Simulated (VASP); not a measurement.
Here is a VASP 6.6.1 calculation.

The input INCAR:

```
  PREC = Accurate
  ENCUT = 520
  EDIFF = 1E-6
  ISMEAR = -1
  SIGMA = 0.02
  LREAL = F
  LASPH = T
  NELM = 60
  ALGO = Normal
  ISIF = 2
  LWAVE = F
  LCHARG = F
  GGA = PS
  NBANDS = 15
```

Contents of KPOINTS:

```
regular mesh
0
Gamma
  6 6 6
```

The input POSCAR:

```
KBr
1.0
    0.0000000000      3.6515098606      3.6515098606
    3.6515098606      0.0000000000      3.6515098606
    3.6515098606      3.6515098606      0.0000000000
K Br
1 1
Direct
    0.0000000000      0.0000000000      0.0000000000
    0.2500000000      0.2500000000      0.2500000000
```

Potentials or basis: VASP PAW PBE potentials, release 64 (K_sv, Br).

Launch:

```sh
$ cat potpaw_PBE.64/K_sv/POTCAR potpaw_PBE.64/Br/POTCAR > POTCAR
$ mpirun -np 1 vasp_std > vasp.out
```

**Question.** Estimate the band gap on the k mesh.

**Answer.** 4.34 eV (least direct gap 4.36 eV).

**Question.** Estimate the pressure.

**Answer.** 0.1 GPa.

Caveat: the structure was generated, so it needn't be the stable form of KBr; the PAW data sets were made with another functional, which shifts forces and pressure a little. A k mesh can miss the band edges.

Cost: the PBEsol single point behind this (2 atoms in its input) needed 42 s of wall time on one MPI rank of Intel Xeon 6975P-C (Granite Rapids). The host was shared with other jobs, which can slow a run.
